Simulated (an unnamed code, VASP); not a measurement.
## Cr2O3: VASP beside the unnamed code

INCAR

```
  PREC = Accurate
  ENCUT = 600
  EDIFF = 1E-6
  ISMEAR = -1
  SIGMA = 0.1
  LREAL = False
  LASPH = True
  NELM = 200
  ALGO = Normal
  ISIF = 2
  LWAVE = False
  LCHARG = False
  ISPIN = 2
  MAGMOM = 3 -3 3 -3 0 0 0 0 0 0
  LORBIT = 11
  LMAXMIX = 4
  LDAU = True
  LDAUTYPE = 2
  LDAUL = 2 -1
  LDAUU = 3.7 0
  LDAUJ = 0 0
  LDAUPRINT = 1
  GGA = PE
  NBANDS = 57
  GGA_COMPAT = False
```

Contents of KPOINTS:

```
Automatic mesh
0
Gamma
  4 4 4
```

POSCAR

```
Cr2O3
1.0
    2.4785004500      1.4309629000      4.5307700000
   -2.4785004500      1.4309629000      4.5307700000
    0.0000000000     -2.8619258000      4.5307700000
Cr O
4 6
Direct
    0.8474800000      0.8474800000      0.8474800000
    0.6525200000      0.6525200000      0.6525200000
    0.1525200000      0.1525200000      0.1525200000
    0.3474800000      0.3474800000      0.3474800000
    0.0558000000      0.4442000000      0.7500000000
    0.7500000000      0.0558000000      0.4442000000
    0.4442000000      0.7500000000      0.0558000000
    0.9442000000      0.5558000000      0.2500000000
    0.2500000000      0.9442000000      0.5558000000
    0.5558000000      0.2500000000      0.9442000000
```

Input for the unnamed code:

```yaml
crystal:
  lattice:
    - [2.47850045, 1.4309629, 4.53077]
    - [-2.47850045, 1.4309629, 4.53077]
    - [0.0, -2.8619258, 4.53077]
  atoms:
    - { symbol: Cr, position: [0.84748, 0.84748, 0.84748], spin: 3.0 }
    - { symbol: Cr, position: [0.65252, 0.65252, 0.65252], spin: -3.0 }
    - { symbol: Cr, position: [0.15252, 0.15252, 0.15252], spin: 3.0 }
    - { symbol: Cr, position: [0.34748, 0.34748, 0.34748], spin: -3.0 }
    - { symbol: O, position: [0.0558, 0.4442, 0.75] }
    - { symbol: O, position: [0.75, 0.0558, 0.4442] }
    - { symbol: O, position: [0.4442, 0.75, 0.0558] }
    - { symbol: O, position: [0.9442, 0.5558, 0.25] }
    - { symbol: O, position: [0.25, 0.9442, 0.5558] }
    - { symbol: O, position: [0.5558, 0.25, 0.9442] }
magnetization:
  spin_polarized: true
hamiltonian:
  xc: pbe
  pseudopotentials: { kind: paw }
  hubbard: { sites: [{ species: Cr, l: d, u_eff: 3.7 }] }
basis:
  ecutwfc: 420
kpoints:
  mp_grid: { grid: [4, 4, 4] }
scf:
  occupations: { method: fermi_dirac, width: 0.1 }
  lower_state_search: "off"
output:
  forces: true
  stress: true
```

Alike in both runs: task single point; functional PBE; k mesh 4 × 4 × 4; occupations fermi-dirac, width 0.1 eV; collinear spin; Hubbard terms Cr d U = 3.7 eV.

```csv
,VASP,unnamed code
version,VASP 6.6.1,unnamed code
potentials or method,"VASP PAW PBE potentials, release 64 (Cr_pv, O)","PAW, plane waves, scalar-relativistic"
plane-wave cutoff (eV),600,420
valence electrons in the cell,84,92
```

|  | VASP | unnamed code | unnamed code less VASP |
| --- | --- | --- | --- |
| pressure (GPa) | 14.7 | 11.1 | -3.65 |
| traceless stress, the component that is largest in VASP (GPa) | -2.53 | -2.74 | -0.202 |
| rms of the force components (eV/Å) | 0.049 | 0.053 | +0.0044 |
| net moment per atom (μB) | 0.00 | 0.00 | 0.000 |
| size of the moment on the site where the two differ most (μB) | 2.85 | 2.38 | -0.464 |

Site moments also hang on the region over which each program counts them. The programs project onto different local orbitals, so the same U acts differently, and such runs can settle in different states. Atom by atom the forces differ by 0.043 eV/Å (rms over components). VASP's potentials hold 84 valence electrons a cell and the unnamed code's 92, so a difference there can come from the potentials and not from the codes.

Cost of the runs:

- unnamed code: 3.7 s of wall time on 4 threads of an Arm Neoverse V2, started by `dft run input.yaml --threads 4 --pin off --max-ram 9216MiB --backend cpu --events-out ev --progress --plain --runs-dir out`.

Each run was timed once on a shared host, so it is rough. A run may also have computed things that aren't shown. The unnamed code was a development build.
